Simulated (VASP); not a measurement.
## FeNi: single point with PBEsol

FeNi:

```xyz
2
Lattice="2.5330 0.0000 0.0000 0.0000 2.5330 0.0000 0.0000 0.0000 3.5820" Properties=species:S:1:pos:R:3 pbc="T T T"
Ni    1.2674    1.2391    1.8026
Fe    0.0087   -0.0180    0.0428
```

This cell differs from its parent crystal: atoms moved at random.

```json
{
 "Program": "VASP 6.6.1",
 "Task": "single point",
 "Functional": "PBEsol",
 "Potentials or basis": "VASP PAW PBE potentials, release 64 (Ni, Fe)",
 "Cutoff": "520 eV",
 "k mesh": "10 × 10 × 8",
 "Occupations": "fermi-dirac, width 0.05 eV",
 "Spin": "collinear spin, ferromagnetic start",
 "Starting moments": "[1.0, 3.0] μB"
}
```

```json
{
 "Pressure": "-11.3 GPa",
 "Largest force": "0.233 eV/Å",
 "Net moment": "3.30 μB per cell",
 "Site moments": "Ni +0.64; Fe +2.67 μB",
 "Valence electrons inside the program's atomic spheres": "Ni 9.33; Fe 7.13"
}
```

Forces in eV/Å, atoms in the order of the input:
```
Ni   0.030  0.036  0.229
Fe  -0.030 -0.036 -0.229
```

Levels at points of the mesh, in eV from the Fermi level:
Spin up:
| k point | band 7 | band 8 | band 9 | band 10 | band 11 | band 12 | band 13 | band 14 | band 15 | band 16 |
| --- | --- | --- | --- | --- | --- | --- | --- | --- | --- | --- |
| (0.00, 0.00, 0.00) | -1.58 | -1.46 | -0.70 | -0.49 | -0.49 | 2.32 | 9.03 | 14.25 | 14.25 | 19.12 |
| (0.50, 0.00, 0.00) | -2.08 | -1.75 | -1.48 | -1.41 | 0.66 | 1.18 | 11.16 | 11.22 | 12.17 | 12.97 |
| (0.00, 0.50, 0.00) | -2.08 | -1.75 | -1.48 | -1.41 | 0.66 | 1.18 | 11.15 | 11.22 | 12.17 | 12.97 |
| (0.50, 0.50, 0.00) | -0.70 | -0.49 | -0.49 | -0.22 | 2.34 | 2.34 | 8.83 | 9.24 | 13.77 | 14.29 |
| (0.00, 0.00, 0.50) | -1.75 | -1.75 | -1.59 | -1.59 | -1.17 | -1.00 | 18.40 | 18.40 | 18.79 | 18.79 |
| (0.50, 0.00, 0.50) | -0.82 | -0.73 | -0.65 | -0.64 | -0.36 | -0.31 | 5.44 | 5.93 | 21.07 | 21.18 |
| (0.00, 0.50, 0.50) | -0.82 | -0.73 | -0.65 | -0.64 | -0.36 | -0.31 | 5.44 | 5.93 | 21.07 | 21.18 |
| (0.50, 0.50, 0.50) | -1.71 | -1.58 | -0.70 | -0.22 | 7.44 | 7.45 | 7.66 | 7.66 | 9.56 | 9.75 |
Spin down:
| k point | band 6 | band 7 | band 8 | band 9 | band 10 | band 11 |
| --- | --- | --- | --- | --- | --- | --- |
| (0.00, 0.00, 0.00) | -0.85 | -0.44 | 0.34 | 1.64 | 1.64 | 1.99 |
| (0.50, 0.00, 0.00) | -1.15 | -0.90 | -0.73 | 0.77 | 1.20 | 1.45 |
| (0.00, 0.50, 0.00) | -1.15 | -0.90 | -0.73 | 0.77 | 1.20 | 1.45 |
| (0.50, 0.50, 0.00) | 0.64 | 1.38 | 1.39 | 1.69 | 2.40 | 2.47 |
| (0.00, 0.00, 0.50) | -0.93 | -0.93 | -0.38 | 0.29 | 0.86 | 0.86 |
| (0.50, 0.00, 0.50) | -0.53 | -0.32 | -0.15 | 0.52 | 1.40 | 1.60 |
| (0.00, 0.50, 0.50) | -0.53 | -0.32 | -0.15 | 0.52 | 1.40 | 1.60 |
| (0.50, 0.50, 0.50) | -1.48 | -0.75 | 0.32 | 1.18 | 2.40 | 8.06 |

Wall time 9.2 min on 1 thread of Intel Xeon 8259CL (shared host), peak memory 0.38 GiB.

Caveat: the cell differs from its parent crystal (atoms moved at random); the cell stands under tension; the PAW data sets were made with another functional, which shifts forces and pressure a little.
